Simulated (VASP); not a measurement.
Crystal: FeS2.

```xyz
12
Lattice="5.4030 0.0000 0.0000 0.0000 5.4030 0.0000 0.0000 0.0000 5.4030" Properties=species:S:1:pos:R:3 pbc="T T T"
Fe    0.0000    2.7015    2.7015
Fe    2.7015    2.7015    0.0000
Fe    2.7015    0.0000    2.7015
Fe    0.0000    0.0000    0.0000
S     2.0801    0.6214    4.7816
S     0.6214    4.7816    2.0801
S     4.7816    2.0801    0.6214
S     3.3229    3.3229    3.3229
S     2.0801    2.0801    2.0801
S     0.6214    3.3229    4.7816
S     4.7816    0.6214    3.3229
S     3.3229    4.7816    0.6214
```

Base run:

```yaml
Program: VASP 6.6.1
Functional: r2SCAN
Potentials_or_basis: VASP PAW PBE potentials, release 64 (Fe, S)
Cutoff: 660 eV
k_mesh: 6 × 6 × 6
Occupations: gaussian, width 0.01 eV
Spin: no spin polarisation
```

Its results: band gap on the k mesh 0.95 eV (least direct gap 1.01 eV); pressure 0.0 GPa; largest force 0.085 eV/Å.

Q: The run is repeated on the same cell with these changes: functional from r2SCAN to PBE; cutoff from 660 eV to 600 eV. What comes out?

A: Band gap on the k mesh 0.64 eV (least direct gap 0.68 eV); pressure 0.4 GPa; largest force 0.279 eV/Å.

Caveats: the PAW data sets were made with another functional, which shifts forces and pressure a little (at least some runs).

A k mesh can miss the band edges.

Wall time of the runs with 12 atoms in the input: PBE single point, 3.7 min; r2SCAN single point, 13 min. They ran on one MPI rank of AMD EPYC 9R14 (Zen 4). Launch command: `mpirun -np 1 vasp_std > vasp.out`. The times give a sense of scale, and aren't a controlled comparison. The hosts were shared with other jobs, which can slow a run.
